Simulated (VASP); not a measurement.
# Cs in VASP: single point with PBE

Aim: the single point of Cs with PBE.

Program: VASP 6.6.1. These are calculated values, not measurements. Logs are shortened: lines on timing, memory, paths and dates and some standing lists are left out, and cuts for length are marked.

## Step 1: The cell of the first run

The cell holds a sublattice, 3 atoms: a = 6.882 Å, b = 6.882 Å, c = 6.882 Å, α = 60.00°, β = 60.00°, γ = 60.00°.

## Step 2: Single point, PBE

INCAR reads:

```
PREC = Accurate
ENCUT = 400
EDIFF = 1E-6
ISMEAR = 0
SIGMA = 0.1
LREAL = F
LASPH = T
NELM = 120
ALGO = Normal
ISIF = 2
LWAVE = F
LCHARG = F
GGA = PE
NBANDS = 20
GGA_COMPAT = F
```

KPOINTS reads:

```
Automatic mesh
0
Gamma
  6 6 6
```

POSCAR reads:

```
Cs
1.0
    0.0000000000      4.8660700000      4.8660700000
    4.8660700000      0.0000000000      4.8660700000
    4.8660700000      4.8660700000      0.0000000000
Cs
3
Direct
    0.7500000000      0.7500000000      0.7500000000
    0.2500000000      0.2500000000      0.2500000000
    0.5000000000      0.5000000000      0.5000000000
```

Potentials or basis: VASP PAW PBE potentials, release 64 (Cs_sv).

The run is started by

```console
cat potpaw_PBE.64/Cs_sv/POTCAR > POTCAR
mpirun -np 1 vasp_std > vasp.out
```

OUTCAR:

```text
PREC = Accurate
   ENCUT = 400
   EDIFF = 1E-6
   ISMEAR = 0
   LREAL = F
   LASPH = T
   NELM = 120
   ISIF = 2
   GGA = PE

 ion  position               nearest neighbor table
   1  0.750  0.750  0.750-
   2  0.250  0.250  0.250-
   3  0.500  0.500  0.500-

  LATTYP: Found a face centered cubic cell.
 ALAT       =     9.7321400000

  Lattice vectors:

 A1 = (   0.0000000000,   4.8660700000,   4.8660700000)
 A2 = (   4.8660700000,   0.0000000000,   4.8660700000)
 A3 = (   4.8660700000,   4.8660700000,   0.0000000000)

Analysis of symmetry for initial positions (statically):
=====================================================================
 Subroutine PRICEL returns:
 Original cell was already a primitive cell.

 Routine SETGRP: Setting up the symmetry group for a
 face centered cubic supercell.

 Subroutine GETGRP returns: Found 48 space group operations
 (whereof 48 operations were pure point group operations)
 out of a pool of 48 trial point group operations.

The static configuration has the point symmetry O_h .

Analysis of symmetry for dynamics (positions and initial velocities):
=====================================================================
 Subroutine PRICEL returns:
 Original cell was already a primitive cell.

 Routine SETGRP: Setting up the symmetry group for a
 face centered cubic supercell.

 Subroutine GETGRP returns: Found 48 space group operations
 (whereof 48 operations were pure point group operations)
 out of a pool of 48 trial point group operations.

The dynamic configuration has the point symmetry O_h .

 Subroutine INISYM returns: Found 48 space group operations
 (whereof 48 operations are pure point group operations),
 and found     1 'primitive' translations

----------------------------------------------------------------------------------------

                                     Primitive cell

  volume of cell :     230.4438

  direct lattice vectors                    reciprocal lattice vectors
     0.000000000  4.866070000  4.866070000    -0.102752324  0.102752324  0.102752324
     4.866070000  0.000000000  4.866070000     0.102752324 -0.102752324  0.102752324
     4.866070000  4.866070000  0.000000000     0.102752324  0.102752324 -0.102752324

  length of vectors
     6.881662189  6.881662189  6.881662189     0.177972245  0.177972245  0.177972245

  position of ions in fractional coordinates (direct lattice)
     0.750000000  0.750000000  0.750000000
     0.250000000  0.250000000  0.250000000
     0.500000000  0.500000000  0.500000000

  ion indices of the primitive-cell ions
   primitive index   ion index
                 1           1
                 2           2
                 3           3

----------------------------------------------------------------------------------------

 KPOINTS: Automatic mesh

Automatic generation of k-mesh.
 Grid dimensions read from file:
 generate k-points for:    6    6    6

 Generating k-lattice:

  Cartesian coordinates                     Fractional coordinates (reciprocal lattice)
    -0.017125387  0.017125387  0.017125387     0.166666667  0.000000000  0.000000000
     0.017125387 -0.017125387  0.017125387     0.000000000  0.166666667  0.000000000
     0.017125387  0.017125387 -0.017125387     0.000000000  0.000000000  0.166666667

  Length of vectors
     0.029662041  0.029662041  0.029662041

  Shift w.r.t. Gamma in fractional coordinates (k-lattice)
     0.000000000  0.000000000  0.000000000

 Subroutine IBZKPT returns following result:
 ===========================================

 Found     16 irreducible k-points:

 Following reciprocal coordinates:
            Coordinates               Weight
  0.000000  0.000000  0.000000      1.000000
  0.166667  0.000000  0.000000      8.000000
  0.333333  0.000000  0.000000      8.000000
  0.500000  0.000000  0.000000      4.000000
  0.166667  0.166667  0.000000      6.000000
  0.333333  0.166667  0.000000     24.000000
[... 8 lines left out ...]
 -0.333333  0.333333  0.166667     24.000000
 -0.333333  0.500000  0.166667     12.000000
   k-points           NKPTS =     16   k-points in BZ     NKDIM =     16   number of bands    NBANDS=     20
   number of dos      NEDOS =    301   number of ions     NIONS =      3
   total plane-waves  NPLWV = 110592
   dimension x,y,z NGX =    48 NGY =   48 NGZ =   48
   dimension x,y,z NGXF=    96 NGYF=   96 NGZF=   96
   ions per type =               3
   NGX,Y,Z   is equivalent  to a cutoff of  11.60, 11.60, 11.60 a.u.
   NGXF,Y,Z  is equivalent  to a cutoff of  23.19, 23.19, 23.19 a.u.
 SYSTEM =  unknown system
   PREC   = accura    normal or accurate (medium, high low for compatibility)
   ISTART =      0    job   : 0-new  1-cont  2-samecut
   ICHARG =      2    charge: 1-file 2-atom 10-const
   ISPIN  =      1    spin polarized calculation?
   LNONCOLLINEAR =      F non collinear calculations
   LSORBIT =      F    spin-orbit coupling
   LASPH  =      T    aspherical Exc in radial PAW
   ENCUT  =  400.0 eV  29.40 Ry    5.42 a.u.  11.22 11.22 11.22*2*pi/ulx,y,z
   NELM   =    120;   NELMIN=  2; NELMDL= -5     # of ELM steps
   EDIFF  = 0.1E-05   stopping-criterion for ELM
   LREAL  =      F    real-space projection
   EDIFFG = 0.1E-04   stopping-criterion for IOM
   NSW    =      0    number of steps for IOM
   IBRION =     -1    ionic relax: 0-MD 1-quasi-New 2-CG
   NFREE  =      0    steps in history (QN), initial steepest desc. (CG)
   ISIF   =      2    stress and relaxation
   ISYM   =      2    0-nonsym 1-usesym 2-fastsym
   POTIM  = 0.5000    time-step for ionic-motion
   TEBEG  =    0.0;   TEEND  =   0.0 temperature during run
   PSTRESS=    0.0 pullay stress
   NELECT =      27.0000    total number of electrons
   NUPDOWN=      -1.0000    fix difference up-down
   EMIN   =  10.00;   EMAX   =-10.00  energy-range for DOS
   EFERMI =   0.00;   METHOD = LEGACY
   ISMEAR =     0;   SIGMA  =   0.10  broadening in eV -4-tet -1-fermi 0-gaus
   EFERMI_NEDOS =   21; number of points for ismear=-14 and -15
   IALGO  =     38    algorithm
   IMIX   =      4    mixing-type and parameters
     AMIX     =   0.40;   BMIX     =  1.00
     AMIX_MAG =   1.60;   BMIX_MAG =  1.00
  volume/ion in A,a.u.               =      76.81       518.37
  Fermi-wavevector in a.u.,A,eV,Ry     =   0.801077  1.513817  8.731196  0.641725
  Thomas-Fermi vector in A             =   1.908495
   LORBIT       =      0    0 simple, 1 ext, 2 COOP (PROOUT), +10 PAW based schemes
   GGA     = PE    functional components
   LHFCALC =     F    Hartree Fock is set to
   AEXX    =    0.0000 exact exchange contribution
   IVDW    =     0    specifies the selected vdW correction
   LEPSILON=     F    determine dielectric tensor
   LRPA    =     F    only Hartree local field effects (RPA)
 non-spin polarized calculation
 Gauss-broadening in eV      SIGMA  =   0.10
  energy-cutoff  :      400.00
  volume of cell :      230.44
 maximum number of plane-waves:      4279
 NGX is ok and might be reduce to    48
   NGX = 23   NGY = 23   NGZ = 23

 number of electron      26.9999992 magnetization

 Free energy of the ion-electron system (eV)
  ---------------------------------------------------
  ext. energy  EPLUGINS =         0.00000000
  ---------------------------------------------------
  free energy    TOTEN  =        -1.40751776 eV

  energy without entropy =       -1.39090455  energy(sigma->0) =       -1.39921116

 E-fermi :   1.7219     XC(G=0):  -6.5237

 val. band max:        1.6418539524   @ k =  -0.3333   0.5000   0.1667
 cond. band min:       1.7576684894   @ k =   0.5000   0.3333   0.1667
 fundamental gap:      0.1158145370
 Fermi energy:         1.7218786314

 k-point     1 :       0.0000    0.0000    0.0000
  band No.  band energies     occupation
      1     -22.5620      2.00000
      2     -22.2064      2.00000
      3     -22.1940      2.00000
      4      -9.5220      2.00000
      5      -9.5220      2.00000
      6      -9.5220      2.00000
[... 12 lines left out ...]
     19       3.5160      0.00000
     20       3.5160      0.00000

 k-point     2 :       0.1667    0.0000    0.0000
  band No.  band energies     occupation
      1     -22.5589      2.00000
      2     -22.2077      2.00000
      3     -22.1959      2.00000
      4      -9.5408      2.00000
      5      -9.5405      2.00000
      6      -9.5405      2.00000
[... 12 lines left out ...]
     19       3.2775      0.00000
     20       3.4711      0.00000

 k-point     3 :       0.3333    0.0000    0.0000
  band No.  band energies     occupation
      1     -22.5527      2.00000
      2     -22.2095      2.00000
      3     -22.2010      2.00000
      4      -9.5724      2.00000
      5      -9.5724      2.00000
      6      -9.5514      2.00000
[... 12 lines left out ...]
     19       3.1242      0.00000
     20       3.4650      0.00000

 k-point     4 :       0.5000    0.0000    0.0000
  band No.  band energies     occupation
      1     -22.5495      2.00000
      2     -22.2093      2.00000
      3     -22.2046      2.00000
      4      -9.5864      2.00000
      5      -9.5864      2.00000
      6      -9.5455      2.00000
[... 12 lines left out ...]
     19       3.1433      0.00000
     20       3.5304      0.00000

 k-point     5 :       0.1667    0.1667    0.0000
  band No.  band energies     occupation
      1     -22.5579      2.00000
      2     -22.2083      2.00000
      3     -22.1964      2.00000
      4      -9.5664      2.00000
      5      -9.5664      2.00000
      6      -9.5080      2.00000
[... 12 lines left out ...]
     19       3.0157      0.00000
     20       3.5987      0.00000
[... 169 lines left out ...]
      6      -9.4223      2.00000
[... 12 lines left out ...]
     19       3.3120      0.00000
     20       3.8507      0.00000

 k-point    14 :       0.5000    0.3333    0.1667
  band No.  band energies     occupation
      1     -22.5486      2.00000
      2     -22.2109      2.00000
      3     -22.2040      2.00000
      4      -9.6350      2.00000
      5      -9.5969      2.00000
      6      -9.5197      2.00000
[... 12 lines left out ...]
     19       3.3146      0.00000
     20       3.4630      0.00000

 k-point    15 :      -0.3333    0.3333    0.1667
  band No.  band energies     occupation
      1     -22.5464      2.00000
      2     -22.2092      2.00000
      3     -22.2080      2.00000
      4      -9.6513      2.00000
      5      -9.5633      2.00000
      6      -9.5545      2.00000
[... 12 lines left out ...]
     19       3.2781      0.00000
     20       3.6445      0.00000

 k-point    16 :      -0.3333    0.5000    0.1667
  band No.  band energies     occupation
      1     -22.5454      2.00000
      2     -22.2118      2.00000
      3     -22.2066      2.00000
      4      -9.6714      2.00000
      5      -9.6119      2.00000
      6      -9.4904      2.00000
[... 12 lines left out ...]
     19       3.3805      0.00000
     20       3.5927      0.00000

------------------------ aborting loop because EDIFF is reached ----------------------------------------

  FORCE on cell =-STRESS in cart. coord.  units (eV):
  Direction    XX          YY          ZZ          XY          YZ          ZX
  --------------------------------------------------------------------------------------
  -------------------------------------------------------------------------------------
  Total        2.6247802      2.6247802      2.6247802     -0.0000000      0.0000000     -0.0000000
  in kB       18.2489750     18.2489750     18.2489750     -0.0000000      0.0000000     -0.0000000
  external PRESSURE =      18.2489750 kB  Pullay stress =       0.0000000 kB

 VOLUME and BASIS-vectors are now :
 -----------------------------------------------------------------------------
  energy-cutoff  :      400.00
  volume of cell :      230.44
      direct lattice vectors                 reciprocal lattice vectors
     0.000000000  4.866070000  4.866070000    -0.102752324  0.102752324  0.102752324
     4.866070000  0.000000000  4.866070000     0.102752324 -0.102752324  0.102752324
     4.866070000  4.866070000  0.000000000     0.102752324  0.102752324 -0.102752324

 POSITION                                       TOTAL-FORCE (eV/Angst)
 -----------------------------------------------------------------------------------
      7.29910      7.29910      7.29910         0.000000      0.000000      0.000000
      2.43303      2.43303      2.43303        -0.000000     -0.000000     -0.000000
      4.86607      4.86607      4.86607        -0.000000     -0.000000     -0.000000
 -----------------------------------------------------------------------------------
    total drift:                               -0.000000     -0.000000     -0.000000

  FREE ENERGIE OF THE ION-ELECTRON SYSTEM (eV)
  ---------------------------------------------------
  free  energy   TOTEN  =        -1.4075177608 eV

  energy  without entropy=       -1.3909045515  energy(sigma->0) =       -1.39921116
```

It took 40 s on 1 thread of Intel Xeon Platinum 8259CL at 2.50GHz (Skylake/Cascade Lake), shared host; peak memory 0.31 GiB.

Results:

```
Free energy            : -1.4075 eV
Pressure               : 1.8 GPa
Band gap on the k mesh : zero (an odd number of electrons rules out a gap without spin polarisation)
```

Levels at points of the mesh, in eV from the Fermi level:
| k point | band 9 | band 10 | band 11 | band 12 | band 13 | band 14 | band 15 | band 16 | band 17 | band 18 |
| --- | --- | --- | --- | --- | --- | --- | --- | --- | --- | --- |
| (0.00, 0.00, 0.00) | -10.88 | -10.58 | -10.58 | -10.58 | -2.00 | 0.31 | 0.31 | 1.11 | 1.11 | 1.11 |
| (0.50, 0.00, 0.00) | -10.79 | -10.66 | -10.60 | -10.60 | -0.57 | -0.26 | 0.72 | 0.72 | 1.13 | 1.42 |
| (0.50, 0.50, 0.00) | -10.68 | -10.66 | -10.62 | -10.62 | -0.27 | -0.19 | 0.08 | 0.34 | 1.36 | 1.59 |

Caveat: spin-orbit coupling is left out, which moves the levels of the heavy elements.

The gap in the log of VASP goes by the Fermi energy; the results here count the filled bands.